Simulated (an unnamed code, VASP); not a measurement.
Two plane-wave programs on SiO2

Contents of INCAR:

```
SYSTEM = SiO2
ALGO = Normal
EDIFF = 1E-7
ENCUT = 520
GGA = PE
ISIF = 2
ISMEAR = 0
LASPH = .True.
LCHARG = .False.
LREAL = .False.
LWAVE = .False.
NBANDS = 44
NELM = 100
PREC = Accurate
SIGMA = 0.02
```

The input KPOINTS:

```
k-points
0
Gamma
  6 6 6
  0 0 0
```

Contents of POSCAR:

```
SiO2
1.0
    0.0000000000      4.7161030758      7.3817827205
    2.3582397408      0.0000000000      7.3817827205
    2.3582397408      4.7161030758      0.0000000000
Si O
4 8
Direct
    0.5628187638      0.5628187638      0.9371812362
    0.3128187638      0.3128187638      0.6871812362
    0.6871812362      0.6871812362      0.3128187638
    0.9371812362      0.9371812362      0.5628187638
    0.6250000000      0.1250000000      0.6250000000
    0.6250000000      0.6250000000      0.1250000000
    0.6250000000      0.6250000000      0.6250000000
    0.1250000000      0.6250000000      0.6250000000
    0.1832833935      0.8167166065      0.1832833935
    0.8167166065      0.1832833935      0.8167166065
    0.4332833935      0.0667166065      0.4332833935
    0.0667166065      0.4332833935      0.0667166065
```

Input for the unnamed code:

```yaml
crystal:
  lattice:
    - [0.0, 4.7161030758, 7.3817827205]
    - [2.3582397408, 0.0, 7.3817827205]
    - [2.3582397408, 4.7161030758, 0.0]
  atoms:
    - { symbol: Si, position: [0.5628187638, 0.5628187638, 0.9371812362] }
    - { symbol: Si, position: [0.3128187638, 0.3128187638, 0.6871812362] }
    - { symbol: Si, position: [0.6871812362, 0.6871812362, 0.3128187638] }
    - { symbol: Si, position: [0.9371812362, 0.9371812362, 0.5628187638] }
    - { symbol: O, position: [0.625, 0.125, 0.625] }
    - { symbol: O, position: [0.625, 0.625, 0.125] }
    - { symbol: O, position: [0.625, 0.625, 0.625] }
    - { symbol: O, position: [0.125, 0.625, 0.625] }
    - { symbol: O, position: [0.1832833935, 0.8167166065, 0.1832833935] }
    - { symbol: O, position: [0.8167166065, 0.1832833935, 0.8167166065] }
    - { symbol: O, position: [0.4332833935, 0.0667166065, 0.4332833935] }
    - { symbol: O, position: [0.0667166065, 0.4332833935, 0.0667166065] }
basis:
  ecutwfc: 420
kpoints:
  mp_grid: { grid: [6, 6, 6] }
  band_path: { path: [VBM, CBM], npoints: 2 }
hamiltonian:
  xc: pbe
scf:
  occupations: { method: gaussian, width: 0.02 }
output:
  forces: true
  stress: true
  eigenvalues: true
checkpoint:
  read: start.run
  write: ck
  compress: false
  write_wavefunctions: false
  write_every: 100000
```

Alike in both runs: task single point; functional PBE; k mesh 6 × 6 × 6; occupations gaussian, width 0.02 eV; no spin polarisation.

|  | VASP | unnamed code |
| --- | --- | --- |
| version | VASP 6.6.1 | unnamed code |
| potentials or method | VASP PAW PBE potentials, release 64 (Si, O) | scalar-relativistic, plane waves, PAW |
| plane-wave cutoff (eV) | 520 | 420 |
| valence electrons in the cell | 64 | 64 |

|  | VASP | unnamed code | unnamed code less VASP |
| --- | --- | --- | --- |
| gap on the k mesh at the Fermi level (eV) | 5.75 | 5.74 | -0.001 |
| least direct gap on the mesh (eV) | 5.75 | 5.74 | -0.001 |
| pressure (GPa) | 3.1 | 3.0 | -0.11 |
| traceless stress, the component that is largest in VASP (GPa) | -0.14 | -0.01 | +0.136 |
| rms of the force components (eV/Å) | 0.011 | 0.001 | -0.0101 |

Atom by atom the forces differ by 0.012 eV/Å (rms over components). With one functional, cell and mesh, what is left measures potentials, basis and numerics.

How long it took:

- unnamed code: 29 s of wall time on 2 threads of an Arm Neoverse V1, started by `dft run input.yaml --threads 2 --pin off --max-ram 5120MiB --backend cpu --events-out ev --progress --plain --runs-dir out`.

Each time is that of a single run on a host shared with other jobs, which can slow it. A run may also have computed things that aren't shown. The unnamed code was a development build. These times show the scale of the cost.
